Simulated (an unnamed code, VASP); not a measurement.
## GaCo: VASP beside the unnamed code

File INCAR:

```
ALGO = Normal
EDIFF = 1E-6
ENCUT = 690
GGA = PE
GGA_COMPAT = False
ISIF = 2
ISMEAR = -1
ISPIN = 2
LASPH = True
LCHARG = False
LMAXMIX = 4
LORBIT = 11
LREAL = False
LWAVE = False
MAGMOM = 0 3
NBANDS = 26
NELM = 200
NUPDOWN = 3.0
PREC = Accurate
SIGMA = 0.05
```

File KPOINTS:

```
k-points
0
Gamma
  8 8 8
```

File POSCAR:

```
GaCo
1.0
    2.8780000000      0.0000000000      0.0000000000
    0.0000000000      2.8780000000      0.0000000000
    0.0000000000      0.0000000000      2.8780000000
Ga Co
1 1
Direct
    0.5000000000      0.5000000000      0.5000000000
    0.0000000000      0.0000000000      0.0000000000
```

The input input.yaml:

```yaml
crystal:
  lattice:
    - [2.878, 0.0, 0.0]
    - [0.0, 2.878, 0.0]
    - [0.0, 0.0, 2.878]
  atoms:
    - { symbol: Ga, position: [0.5, 0.5, 0.5] }
    - { symbol: Co, position: [0.0, 0.0, 0.0], spin: 3.0 }
hamiltonian:
  xc: pbe
  pseudopotentials: { kind: paw }
magnetization:
  spin_polarized: true
  initial_magnetization: 3.0
  spin_locking: { lock_magnetization: hard }
kpoints:
  mp_grid: { grid: [8, 8, 8] }
scf:
  occupations: { method: fermi_dirac, width: 0.05 }
  lower_state_search: "off"
output:
  forces: true
  stress: true
  eigenvalues: true
```

Alike in both runs: task single point; functional PBE; k mesh 8 × 8 × 8; occupations fermi-dirac, width 0.05 eV; collinear spin; fixed moment 3 μB.

|  | VASP | unnamed code |
| --- | --- | --- |
| version | VASP 6.6.1 | unnamed code |
| potentials or method | VASP PAW PBE potentials, release 64 (Ga_d, Co_sv) | unnamed-code PAW |
| plane-wave cutoff (eV) | 690 | 420 |
| valence electrons in the cell | 30 | 30 |

VASP gave:

| Quantity | Value |
| --- | --- |
| net moment per atom (μB) | 1.50 |
| size of the moment on the site where the two differ most (μB) | 0.36 |

Task: What did the unnamed code give for the same quantities?

Result: net moment per atom (μB): 1.50; size of the moment on the site where the two differ most (μB): 0.26.

Site moments also hang on the region over which each program counts them. With one functional, cell and mesh, what is left measures potentials, basis and numerics.

Run times:

|  | VASP | unnamed code |
| --- | --- | --- |
| wall time | not given | 2 s |
| run on | 1 core | 2 threads |
| processor | Intel Xeon Platinum 8488C (Sapphire Rapids) | AMD EPYC 7R43 (Zen 3) |
| launch command | `mpirun -np 1 vasp_std > vasp.out` | `dft run input.yaml --threads 2 --pin off --max-ram 5632MiB --backend cpu --events-out ev --progress --plain --runs-dir out` |

Each time is that of a single run on a shared host, so it is rough. A time includes anything else that the run computed. The unnamed code was a development build. These times show the scale of the cost.
